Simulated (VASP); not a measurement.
# BaSr in VASP: further runs

Runs on BaSr. Level: PBE. Tasks: single point.

Program: VASP 6.6.1. These are calculated values, not measurements. Logs are shortened: lines on timing, memory, paths and dates and some standing lists are left out, and cuts for length are marked.

### Step 1. The cell of the first run

The cell holds a sheet with vacuum, 2 atoms: a = 6.478 Å, b = 6.478 Å, c = 17.000 Å, α = 90.00°, β = 90.00°, γ = 120.00°.

### Step 2. Single point, PBE

Contents of INCAR:

```
PREC = Accurate
ENCUT = 400
EDIFF = 1E-6
ISMEAR = 0
SIGMA = 0.1
LREAL = F
LASPH = T
NELM = 120
ALGO = Normal
ISIF = 2
LWAVE = F
LCHARG = F
LDIPOL = T
IDIPOL = 3
DIPOL = 0.5 0.5 0.500
GGA = PE
NBANDS = 17
GGA_COMPAT = F
NELMDL = -8
```

Contents of KPOINTS:

```
Automatic mesh
0
Gamma
  3 3 1
```

Contents of POSCAR:

```
BaSr
1.0
    6.4777876600      0.0000000000      0.0000000000
   -3.2388938300      5.6099298400      0.0000000000
    0.0000000000      0.0000000000     17.0000000000
Ba Sr
1 1
Direct
    0.6666666700      0.3333333300      0.5678663900
    0.3333333300      0.6666666700      0.4321336100
```

Potentials or basis: VASP PAW PBE potentials, release 64 (Ba_sv, Sr_sv).

Launch:

```sh
> cat potpaw_PBE.64/Ba_sv/POTCAR potpaw_PBE.64/Sr_sv/POTCAR > POTCAR
> mpirun -np 1 vasp_std > vasp.out
```

OUTCAR:

```text
PREC = Accurate
   ENCUT = 400
   EDIFF = 1E-6
   ISMEAR = 0
   LREAL = F
   LASPH = T
   NELM = 120
   ISIF = 2
   GGA = PE
   NELMDL = -8

 ion  position               nearest neighbor table
   1  0.667  0.333  0.568-   2 4.39   2 4.39   2 4.39
   2  0.333  0.667  0.432-   1 4.39   1 4.39   1 4.39

  LATTYP: Found a hexagonal cell.
 ALAT       =     6.4777876600
 C/A-ratio  =     2.6243527717

  Lattice vectors:

 A1 = (   6.4777876600,   0.0000000000,   0.0000000000)
 A2 = (  -3.2388938300,   5.6099298400,   0.0000000000)
 A3 = (   0.0000000000,   0.0000000000,  17.0000000000)

Analysis of symmetry for initial positions (statically):
=====================================================================
 Subroutine PRICEL returns:
 Original cell was already a primitive cell.

 Routine SETGRP: Setting up the symmetry group for a
 hexagonal supercell.

 Subroutine GETGRP returns: Found  6 space group operations
 (whereof  6 operations were pure point group operations)
 out of a pool of 24 trial point group operations.

The static configuration has the point symmetry C_3v.

Analysis of symmetry for dynamics (positions and initial velocities):
=====================================================================
 Subroutine PRICEL returns:
 Original cell was already a primitive cell.

 Routine SETGRP: Setting up the symmetry group for a
 hexagonal supercell.

 Subroutine GETGRP returns: Found  6 space group operations
 (whereof  6 operations were pure point group operations)
 out of a pool of 24 trial point group operations.

The dynamic configuration has the point symmetry C_3v.

 Subroutine INISYM returns: Found  6 space group operations
 (whereof  6 operations are pure point group operations),
 and found     1 'primitive' translations

----------------------------------------------------------------------------------------

                                     Primitive cell

  volume of cell :     617.7789

  direct lattice vectors                    reciprocal lattice vectors
     6.477787660  0.000000000  0.000000000     0.154373692  0.089127674  0.000000000
    -3.238893830  5.609929840  0.000000000     0.000000000  0.178255349  0.000000000
     0.000000000  0.000000000 17.000000000     0.000000000  0.000000000  0.058823529

  length of vectors
     6.477787660  6.477788670 17.000000000     0.178255377  0.178255349  0.058823529

  position of ions in fractional coordinates (direct lattice)
     0.666666670  0.333333330  0.567866390
     0.333333330  0.666666670  0.432133610
[... 61 lines left out ...]
   ISIF   =      2    stress and relaxation
   ISYM   =      2    0-nonsym 1-usesym 2-fastsym
   POTIM  = 0.5000    time-step for ionic-motion
   TEBEG  =    0.0;   TEEND  =   0.0 temperature during run
   PSTRESS=    0.0 pullay stress
   NELECT =      20.0000    total number of electrons
   NUPDOWN=      -1.0000    fix difference up-down
   EMIN   =  10.00;   EMAX   =-10.00  energy-range for DOS
   EFERMI =   0.00;   METHOD = LEGACY
   ISMEAR =     0;   SIGMA  =   0.10  broadening in eV -4-tet -1-fermi 0-gaus
   EFERMI_NEDOS =   21; number of points for ismear=-14 and -15
   IALGO  =     38    algorithm
   IMIX   =      4    mixing-type and parameters
     AMIX     =   0.40;   BMIX     =  1.00
     AMIX_MAG =   1.60;   BMIX_MAG =  1.00
  volume/ion in A,a.u.               =     308.89      2084.49
  Fermi-wavevector in a.u.,A,eV,Ry     =   0.521764  0.985990  3.704013  0.272237
  Thomas-Fermi vector in A             =   1.540249
   LORBIT       =      0    0 simple, 1 ext, 2 COOP (PROOUT), +10 PAW based schemes
   GGA     = PE    functional components
   LHFCALC =     F    Hartree Fock is set to
   AEXX    =    0.0000 exact exchange contribution
   IVDW    =     0    specifies the selected vdW correction
   LEPSILON=     F    determine dielectric tensor
   LRPA    =     F    only Hartree local field effects (RPA)
 non-spin polarized calculation
 Gauss-broadening in eV      SIGMA  =   0.10
  energy-cutoff  :      400.00
  volume of cell :      617.78
 maximum number of plane-waves:     11214
 NGX is ok and might be reduce to    42

 dipolmoment           0.000000      0.000000      0.014474 electrons x Angstroem

 number of electron      19.9999997 magnetization

 dipolmoment           0.000000      0.000000     -0.020578 electrons x Angstroem

 Free energy of the ion-electron system (eV)
  ---------------------------------------------------
  ext. energy  EPLUGINS =         0.00000000
  ---------------------------------------------------
  free energy    TOTEN  =        -1.37965129 eV

  energy without entropy =       -1.36021013  energy(sigma->0) =       -1.36993071

 E-fermi :  -1.6055     XC(G=0):  -2.6805

 val. band max:       -1.7156039858   @ k =   0.3333   0.0000   0.0000
 cond. band min:      -1.5406091982   @ k =   0.3333   0.3333   0.0000
 fundamental gap:      0.1749947877
 Fermi energy:        -1.6055247935

 k-point     1 :       0.0000    0.0000    0.0000
  band No.  band energies     occupation
      1     -39.3126      2.00000
      2     -31.6643      2.00000
      3     -21.2775      2.00000
      4     -21.2366      2.00000
      5     -21.2366      2.00000
      6     -16.8174      2.00000
[... 37 lines left out ...]
      4     -21.2371      2.00000
      5     -21.2370      2.00000
      6     -16.8166      2.00000
[... 9 lines left out ...]
     16      -0.1573      0.00000
     17      -0.0521      0.00000

------------------------ aborting loop because EDIFF is reached ----------------------------------------

 vacuum level on the upper side and lower side of the slab       (xc-potential included)        -0.283        -0.132

  FORCE on cell =-STRESS in cart. coord.  units (eV):
  Direction    XX          YY          ZZ          XY          YZ          ZX
  --------------------------------------------------------------------------------------
  -------------------------------------------------------------------------------------
  Total       -1.3038949     -1.3038955      0.2321291     -0.0000000     -0.0000000     -0.0000000
  in kB       -3.3815835     -3.3815849      0.6020146     -0.0000000     -0.0000000     -0.0000000
  external PRESSURE =      -2.0537179 kB  Pullay stress =       0.0000000 kB

 VOLUME and BASIS-vectors are now :
 -----------------------------------------------------------------------------
  energy-cutoff  :      400.00
  volume of cell :      617.78
      direct lattice vectors                 reciprocal lattice vectors
     6.477787660  0.000000000  0.000000000     0.154373692  0.089127674  0.000000000
    -3.238893830  5.609929840  0.000000000     0.000000000  0.178255349  0.000000000
     0.000000000  0.000000000 17.000000000     0.000000000  0.000000000  0.058823529

 POSITION                                       TOTAL-FORCE (eV/Angst)
 -----------------------------------------------------------------------------------
      3.23889      1.86998      9.65373         0.000000     -0.000000      0.104354
     -0.00000      3.73995      7.34627        -0.000000      0.000000     -0.104354
 -----------------------------------------------------------------------------------
    total drift:                                0.000006     -0.000003      0.000137

  FREE ENERGIE OF THE ION-ELECTRON SYSTEM (eV)
  ---------------------------------------------------
  free  energy   TOTEN  =        -1.3796512856 eV

  energy  without entropy=       -1.3602101349  energy(sigma->0) =       -1.36993071

 vacuum level on the upper side and lower side of the slab         0.673         0.833
```

OSZICAR:

```text
N       E                     dE             d eps       ncg     rms          rms(c)
DAV:   1     0.970895718247E+02    0.97090E+02   -0.70421E+03   150   0.621E+02
DAV:   2     0.800448640668E+01   -0.89085E+02   -0.88049E+02   153   0.139E+02
DAV:   3    -0.671627305306E+00   -0.86761E+01   -0.86248E+01   148   0.403E+01
[... 15 lines left out ...]
DAV:  19    -0.137963410626E+01   -0.62570E-04   -0.13673E-05   105   0.790E-03    0.146E-03
DAV:  20    -0.137964001629E+01   -0.59100E-05   -0.47517E-07   124   0.265E-03    0.925E-04
DAV:  21    -0.137964914056E+01   -0.91243E-05   -0.60905E-07    97   0.190E-03    0.379E-04
DAV:  22    -0.137965096145E+01   -0.18209E-05   -0.14761E-07   108   0.924E-04    0.222E-04
DAV:  23    -0.137965128556E+01   -0.32411E-06   -0.39482E-08   108   0.479E-04
   1 F= -.13796513E+01 E0= -.13699307E+01  d E =-.194412E-01
```

It took 65 s on 1 thread of Intel Xeon 8481C, shared host; peak memory 0.42 GiB.

Results:

```yaml
Free_energy: -1.3797 eV
Largest_force: 0.104 eV/Å
```

Forces on the atoms (eV/Å):
```
Ba   0.000  0.000  0.104
Sr   0.000  0.000 -0.104
```

Caveat: the k points lie up to 0.37 Å⁻¹ apart; spin-orbit coupling is left out, which moves the levels of the heavy elements.

### Step 3. Single point, PBE

This run uses another cell than the first one.

Contents of INCAR:

```
  ALGO = Normal
  DIPOL = 0.5 0.5 0.278
  EDIFF = 1E-6
  ENCUT = 400
  GGA = PE
  GGA_COMPAT = F
  IDIPOL = 3
  ISIF = 2
  ISMEAR = 0
  LASPH = T
  LCHARG = F
  LDIPOL = T
  LREAL = F
  LWAVE = F
  NBANDS = 17
  NELM = 120
  NELMDL = -8
  PREC = Accurate
  SIGMA = 0.1
```

Contents of KPOINTS:

```
k-points
0
Gamma
  6 6 1
```

Contents of POSCAR:

```
BaSr
1.0
    4.3683082586      0.0000000000      0.0000000000
   -2.1841541293      3.7830659235      0.0000000000
    0.0000000000      0.0000000000     30.6091169087
Ba Sr
1 1
Direct
    0.6666666667      0.3333333333      0.3329244373
    0.3333333333      0.6666666667      0.2224656463
```

Potentials or basis: VASP PAW PBE potentials, release 64 (Ba_sv, Sr_sv).

Launch:

```sh
> cat potpaw_PBE.64/Ba_sv/POTCAR potpaw_PBE.64/Sr_sv/POTCAR > POTCAR
> mpirun -np 1 vasp_std > vasp.out
```

Wall time 87 s (1 thread of Intel Xeon (Emerald Rapids), shared host); peak memory 0.38 GiB.

Results (log left out):

| Quantity | Value |
| --- | --- |
| Free energy | -2.8795 eV |
| Largest force | 0.013 eV/Å |
| Band gap on the k mesh | zero (bands 10 and 11 overlap by 0.05 eV) |

Forces on the atoms (eV/Å):
```
Ba   0.000  0.000 -0.013
Sr   0.000  0.000  0.013
```

Levels at points of the mesh, in eV from the Fermi level:
```csv
k point,band 8,band 9,band 10,band 11,band 12,band 13
"(0.00, 0.00, 0.00)",-14.02,-2.96,-1.73,0.23,0.39,1.48
"(0.50, 0.00, 0.00)",-14.12,-0.85,-0.66,0.02,0.50,0.88
```

Caveat: spin-orbit coupling is left out, which moves the levels of the heavy elements.

The gap in the log of VASP goes by the Fermi energy; the results here count the filled bands.